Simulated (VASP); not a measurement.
Input of a VASP 6.6.1 run:

File INCAR:

```
SYSTEM = HfB2
ALGO = Normal ; EDIFF = 1E-7
ENCUT = 520 ; GGA = PE
ISIF = 2 ; ISMEAR = 0
LASPH = .True. ; LCHARG = .False.
LREAL = .False. ; LWAVE = .False.
NBANDS = 25 ; NELM = 80
PREC = Accurate ; SIGMA = 0.2
```

The input KPOINTS:

```
k-points
0
Gamma
  8 6 4
  0 0 0
```

Contents of POSCAR:

```
HfB2
1.0
   -1.5705455916      2.7209214398      0.0001677015
    0.0002930211      0.0004143087      3.4873689377
    4.7227071062      2.7273822039      0.0007271196
Hf B
2 4
Direct
    0.5000190838      0.0000750444      0.4999805820
    0.0000129103      0.0000450996     -0.0000000642
    0.5000132593      0.5000184899      0.1666700823
   -0.0000517128      0.5000489001      0.6667180318
   -0.0000236006      0.4998817830      0.3332945757
    0.5000300600      0.4999306829      0.8333367923
```

Potentials or basis: VASP PAW PBE potentials, release 64 (Hf_pv, B).

Run with:

```sh
$ cat potpaw_PBE.64/Hf_pv/POTCAR potpaw_PBE.64/B/POTCAR > POTCAR
$ mpirun -np 1 vasp_std > vasp.out
```

Problem. What does it give for the largest force?

Solution. 0.028 eV/Å.

Problem. Predict the pressure.

Solution. -0.4 GPa.

Problem. Predict the band gap on the k mesh.

Solution. Zero (bands 16 and 17 overlap by 1.21 eV).

Stress tensor (GPa, compression positive):
```
-0.49 -0.16 -0.05
-0.16 -0.44 -0.06
-0.05 -0.06 -0.18
```

Caveat: spin-orbit coupling is left out, which moves the levels of the heavy elements.

Time and hardware: the PBE single point behind this (6 atoms in its input) took 2.5 min of wall time on one MPI rank of Intel Xeon Platinum 8488C (Sapphire Rapids). The host was shared with other jobs.
